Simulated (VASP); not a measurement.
Input of a VASP 6.6.1 run:

The input INCAR:

```
PREC     = Accurate       # precision mode
ENCUT    = 400            # plane-wave cutoff, eV
EDIFF    = 1E-6           # SCF threshold, eV
ISMEAR   = -1             # smearing method
SIGMA    = 0.05           # smearing width, eV
LREAL    = False          # projectors in reciprocal space
LASPH    = True           # aspherical terms in the spheres
NELM     = 120            # most SCF steps
ALGO     = Normal         # electronic algorithm
ISIF     = 2              # what is computed and relaxed
LWAVE    = False          # write WAVECAR
LCHARG   = False          # write CHGCAR
GGA      = PS             # functional
NBANDS   = 26             # bands
GGA_COMPAT= False
```

KPOINTS

```
regular mesh
0
Gamma
  6 4 6
```

Contents of POSCAR:

```
ZnCdTe2
1.0
    3.2446380000     -3.2446380000      0.0000000000
    0.0000000000      0.0000000000      6.4892770000
   -3.0594240000     -3.0594240000      0.0000000000
Cd Te Zn
1 2 1
Direct
    0.0000000000      0.0000000000      0.0000000000
    0.0000000000      0.2500000000      0.5302690000
    0.5000000000      0.7500000000      0.0000000000
    0.5000000000      0.5000000000      0.5302690000
```

Potentials or basis: VASP PAW PBE potentials, release 64 (Cd, Te, Zn).

Command:

```sh
$ cat potpaw_PBE.64/Cd/POTCAR potpaw_PBE.64/Te/POTCAR potpaw_PBE.64/Zn/POTCAR > POTCAR
$ mpirun -np 1 vasp_std > vasp.out
```

Question: Estimate the largest force.

Answer: 1.791 eV/Å.

Question: Predict the pressure.

Answer: -0.7 GPa.

Question: Predict the band gap on the k mesh.

Answer: 0.57 eV.

Stress tensor (GPa, compression positive):
```
-0.56  2.53  0.75
 2.53 -0.56  0.75
 0.75  0.75 -1.07
```

Caveat: semilocal functionals underestimate gaps, and a narrow one can read as zero; the PAW data sets were made with another functional, which shifts forces and pressure a little; spin-orbit coupling is left out, which moves the levels of the heavy elements.

The PBEsol single point behind this (4 atoms in its input) took 2.3 min of wall time on one MPI rank of Intel Xeon 8481C. The host was shared, so the time is rough.
